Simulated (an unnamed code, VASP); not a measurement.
**BN in VASP and in the unnamed code**

Contents of INCAR:

```
PREC     = Accurate       # precision mode
ENCUT    = 600            # plane-wave cutoff, eV
EDIFF    = 1E-6           # SCF threshold, eV
ISMEAR   = 0              # smearing method
SIGMA    = 0.05           # smearing width, eV
LREAL    = F              # projectors in reciprocal space
LASPH    = T              # aspherical terms in the spheres
NELM     = 120            # most SCF steps
ALGO     = Normal         # electronic algorithm
ISIF     = 2              # what is computed and relaxed
LWAVE    = F              # write WAVECAR
LCHARG   = F              # write CHGCAR
GGA      = PE             # functional
NBANDS   = 26             # bands
GGA_COMPAT= F
```

KPOINTS

```
regular mesh
0
Gamma
  6 6 10
```

File POSCAR:

```
BN
1.0
    4.4226829661      0.0000000000     -0.1547939038
    0.0000000000      4.4226829661      0.0000000000
   -0.0892217728      0.0000000000      2.8296047952
B N
4 4
Direct
    0.1742811368      0.8257188632      0.5000000000
    0.3257188632      0.3257188632      0.0000000000
    0.6742811368      0.6742811368      0.0000000000
    0.8257188632      0.1742811368      0.5000000000
    0.8126115048      0.8126115048      0.5000000000
    0.3126115048      0.6873884952      0.0000000000
    0.6873884952      0.3126115048      0.0000000000
    0.1873884952      0.1873884952      0.5000000000
```

Input for the unnamed code:

```yaml
crystal:
  lattice:
    - [4.4226829661, 0.0, -0.1547939038]
    - [0.0, 4.4226829661, 0.0]
    - [-0.0892217728, 0.0, 2.8296047952]
  atoms:
    - { symbol: B, position: [0.1742811368, 0.8257188632, 0.5] }
    - { symbol: B, position: [0.3257188632, 0.3257188632, 0.0] }
    - { symbol: B, position: [0.6742811368, 0.6742811368, 0.0] }
    - { symbol: B, position: [0.8257188632, 0.1742811368, 0.5] }
    - { symbol: "N", position: [0.8126115048, 0.8126115048, 0.5] }
    - { symbol: "N", position: [0.3126115048, 0.6873884952, 0.0] }
    - { symbol: "N", position: [0.6873884952, 0.3126115048, 0.0] }
    - { symbol: "N", position: [0.1873884952, 0.1873884952, 0.5] }
basis:
  ecutwfc: 520.0
kpoints:
  mp_grid: { grid: [6, 6, 10] }
hamiltonian:
  xc: pbe
  pseudopotentials: { kind: paw, paw: { folder: soft_1 } }
scf:
  occupations: { method: gaussian, width: 0.05 }
output:
  forces: true
  stress: true
  eigenvalues: true
```

Change from the starting cell: engineering shear strain xz -0.0700, normal strain along z +0.1100.

Alike in both runs: task single point; functional PBE; k mesh 6 × 6 × 10; occupations gaussian, width 0.05 eV; no spin polarisation.

```csv
,VASP,unnamed code
version,VASP 6.6.1,unnamed code
potentials or method,"VASP PAW PBE potentials, release 64 (B, N)","scalar-relativistic, plane waves, PAW"
plane-wave cutoff (eV),600,520
valence electrons in the cell,32,32
```

|  | VASP | unnamed code | unnamed code less VASP |
| --- | --- | --- | --- |
| gap on the k mesh at the Fermi level (eV) | 4.05 | 4.05 | +0.001 |
| least direct gap on the mesh (eV) | 4.05 | 4.05 | +0.001 |
| pressure (GPa) | -28.8 | -28.7 | +0.10 |
| traceless stress, the component that is largest in VASP (GPa) | -44.23 | -44.01 | +0.219 |
| rms of the force components (eV/Å) | 0.186 | 0.187 | +0.0016 |

Atom by atom the forces differ by 0.013 eV/Å (rms over components). Both programs put the cell under strong tension, so it lies far from rest at this level. The functional is the same, so the differences come from potentials, cutoffs and numerics.

How long it took:

- unnamed code: 14 s of wall time on 2 threads of an Arm Neoverse N1, started by `dft run input.yaml --threads 2 --pin off --max-ram 4096MiB --backend cpu --events-out ev --progress --plain --runs-dir out`.

Each time is that of a single run on a shared host, so it is rough. A run may also have computed things that aren't shown. The unnamed code was a development build.
